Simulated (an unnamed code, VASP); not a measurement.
# Hg3PdBr3Cl2: VASP beside the unnamed code

```
CELL_PARAMETERS angstrom
5.41557 0.00000 0.00000
0.00000 5.41557 0.00000
0.00000 0.00000 10.42216
ATOMIC_POSITIONS crystal
Hg 0.00000 0.50000 0.00000
Hg 0.50000 0.00000 0.00000
Hg 0.50000 0.50000 0.50000
Pd 0.00000 0.00000 0.00000
Br 0.00000 0.00000 0.23783
Br 0.00000 0.00000 0.76217
Br 0.00000 0.00000 0.50000
Cl 0.50000 0.50000 0.71987
Cl 0.50000 0.50000 0.28013
```

Alike in both runs: functional PBE; k mesh 6 × 6 × 4; occupations gaussian, width 0.1 eV; no spin polarisation.

The unnamed code relaxed the structure, and its values are those at the end. VASP's run is a single point on that final structure, the one shown.

|  | VASP | unnamed code |
| --- | --- | --- |
| version | VASP 6.6.1 | unnamed code |
| potentials or method | VASP PAW PBE potentials, release 64 (Hg_sv_GW, Pd_sv_GW, Br, Cl) | scalar-relativistic, plane waves, PAW |
| plane-wave cutoff (eV) | 630 | 420 |
| valence electrons in the cell | 113 | 113 |

The unnamed code gave:

| Quantity | Value |
| --- | --- |
| gap on the k mesh at the Fermi level (eV) | none |
| pressure (GPa) | 0.0 |
| rms of the force components (eV/Å) | 0.000 |

Estimate VASP's values.

gap on the k mesh at the Fermi level (eV): none; pressure (GPa): -0.1; rms of the force components (eV/Å): 0.008.

A gap of «none» marks a metal or a gap that the smearing closes. With one functional, cell and mesh, what is left measures potentials, basis and numerics.

Spin-orbit coupling is off throughout.

Cost of the runs:

|  | VASP | unnamed code |
| --- | --- | --- |
| wall time | not given | 27 s |
| run on | 1 core | 3 threads |
| processor | Intel Xeon Platinum 8259CL (Skylake/Cascade Lake) | Arm Neoverse V2 |
| launch command | `mpirun -np 1 vasp_std > vasp.out` | `dft run input.yaml --threads 3 --pin off --max-ram 7680MiB --backend cpu --events-out ev --progress --plain --runs-dir out` |

Each time is that of a single run on a host shared with other jobs, which can slow it. The unnamed code's time covers its whole relaxation, of 2 steps. The unnamed code was a development build.
